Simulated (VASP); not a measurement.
Here is a VASP 6.6.1 calculation.

The input INCAR:

```
ALGO = Normal
EDIFF = 1E-8
ENCUT = 600
GGA = CA
GGA_COMPAT = False
IBRION = 6
ISIF = 3
ISMEAR = 0
LASPH = True
LCHARG = False
LREAL = False
LWAVE = False
NELM = 120
NFREE = 2
NSW = 1
POTIM = 0.015
PREC = Accurate
SIGMA = 0.01
```

KPOINTS

```
k-points
0
Gamma
  6 6 6
```

The input POSCAR:

```
CuI
1.0
    0.0000000000      2.9150277272      2.9150277272
    2.9150277272      0.0000000000      2.9150277272
    2.9150277272      2.9150277272      0.0000000000
Cu I
1 1
Direct
    0.7500000000      0.7500000000      0.7500000000
    0.0000000000      0.0000000000      0.0000000000
```

Potentials or basis: VASP PAW LDA potentials, release 64 (Cu, I).

The run is started by

```sh
$ cat potpaw_LDA.64/Cu/POTCAR potpaw_LDA.64/I/POTCAR > POTCAR
$ mpirun -np 1 vasp_std > vasp.out
```

Task: Predict the elastic constants C11, C12, C44.

Result: 76, 55, 26 GPa.

Task: Predict the Voigt bulk modulus.

Result: 62 GPa.

Task: What does it give for the highest phonon frequency at Γ, LO-TO splitting left out?

Result: 163 cm⁻¹.

Phonon frequencies in cm⁻¹ (negative: imaginary):
| q point | frequencies |
| --- | --- |
| (0.000, 0.000, 0.000) | 0 0 0 163 163 163 |

Note on the elastic constants: the cell is under a pressure of 1.1 GPa, the mean of the first three numbers on the first "in kB" line of OUTCAR. By the convention of its IBRION = 6 tables, VASP leaves the pressure out of the nine constants of the upper-left block (C11, C12, …, C33). The slopes of stress against strain, which give the moduli and decide stability, include it. So 1.1 GPa was added to those nine, and the others, such as C44, are unchanged. That makes C11 76 GPa in place of 75, and the Voigt bulk modulus 62 GPa in place of 61.

Caveat: the cell is under stress, which shifts elastic constants.

Timing: the LDA elastic-constant run behind this (2 atoms in its input) took 11 min (wall time) on one MPI rank of AMD EPYC 7R13 (Zen 3). The host was shared with other jobs.
